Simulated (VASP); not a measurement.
In, 1 atom in the cell. The structure is tetragonal, space group I4/mmm (No. 139). The conventional cell has a = 3.251 Å, b = 3.251 Å, c = 4.947 Å, α = 90.00°, β = 90.00°, γ = 90.00°. Within 4.3 Å of In (site symmetry 4/mmm) lie 12 In at 3.25 to 3.38 Å. 

| Quantity | Value |
| --- | --- |
| Program | VASP 6.6.1 |
| Task | relaxation of cell and atoms |
| Functional | PBEsol |
| Potentials or basis | VASP PAW PBE potentials, release 64 (In_d) |
| Cutoff | 500 eV |
| k mesh | 8 × 8 × 8 |
| Occupations | fermi-dirac, width 0.1 eV |
| Spin | no spin polarisation |
| Target pressure | 20 GPa |
| Dipole correction | no |
| Further INCAR settings | ALGO = Normal; EDIFF = 1e-07; IBRION = 2; EDIFFG = -0.01; NSW = 80; ISIF = 3 |

Potentials or basis: VASP PAW PBE potentials, release 64 (In_d).

Command:

```bash
$ cat potpaw_PBE.64/In_d/POTCAR > POTCAR
$ mpirun -np 1 vasp_std > vasp.out
```

Hardware: 1 thread of Intel Xeon 8481C, with other jobs on the host.

Estimate the wall time of this run.

It took 100 s on 1 thread of Intel Xeon 8481C (shared host), peak memory 0.17 GiB. Counts: scf iterations 90, k points 59, ion steps 11.
